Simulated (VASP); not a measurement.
Input of a VASP 6.6.1 run:

POSCAR

```
MgSe
1.0
    0.0000000000      2.9689276942      2.9689276942
    2.9689276942      0.0000000000      2.9689276942
    2.9689276942      2.9689276942      0.0000000000
Se Mg
1 1
Direct
    0.7500000000      0.7500000000      0.7500000000
    0.0000000000      0.0000000000      0.0000000000
```

INCAR.step1

```
SYSTEM = MgSe
ALGO = Normal
EDIFF = 1E-5
ENCUT = 660
GGA = PE
GGA_COMPAT = .False.
ISMEAR = -5
LASPH = .True.
LCHARG = .False.
LREAL = .False.
LWAVE = .True.
NBANDS = 11
NELM = 120
PREC = Accurate
SIGMA = 0.05
```

INCAR.step2

```
SYSTEM = MgSe
ALGO = Normal
EDIFF = 1E-6
ENCUT = 660
GGA_COMPAT = .False.
ISIF = 2
ISMEAR = -5
ISTART = 1
IVDW = 12
LASPH = .True.
LCHARG = .False.
LMIXTAU = .True.
LREAL = .False.
LWAVE = .False.
METAGGA = R2SCAN
NBANDS = 11
NELM = 120
PREC = Accurate
SIGMA = 0.05
VDW_A1 = 0.49484001
VDW_A2 = 5.73083694
VDW_S6 = 1.0
VDW_S8 = 0.78981345
```

Contents of KPOINTS:

```
k-points
0
Gamma
  8 8 8
  0 0 0
```

Potentials or basis: VASP PAW PBE potentials, release 64 (Se, Mg).

The run is started by

```bash
$ cat potpaw_PBE.64/Se/POTCAR potpaw_PBE.64/Mg/POTCAR > POTCAR
$ cp INCAR.step1 INCAR
$ mpirun -np 1 vasp_std > vasp.out
$ cp INCAR.step2 INCAR
$ mpirun -np 1 vasp_std > vasp.out
```

What does it give for the band gap on the k mesh?

3.34 eV.

What does it give for the dispersion energy per atom?

-0.136 eV.

What does it give for the pressure?

-0.8 GPa.

Caveat: the PAW data sets were made with another functional, which shifts forces and pressure a little.

Time and hardware: the r2SCAN+D3(BJ) single point behind this (2 atoms in its input) took 91 s (wall time) on one MPI rank of Intel Xeon Platinum 8259CL (Skylake/Cascade Lake). The host was shared, so the time is rough.
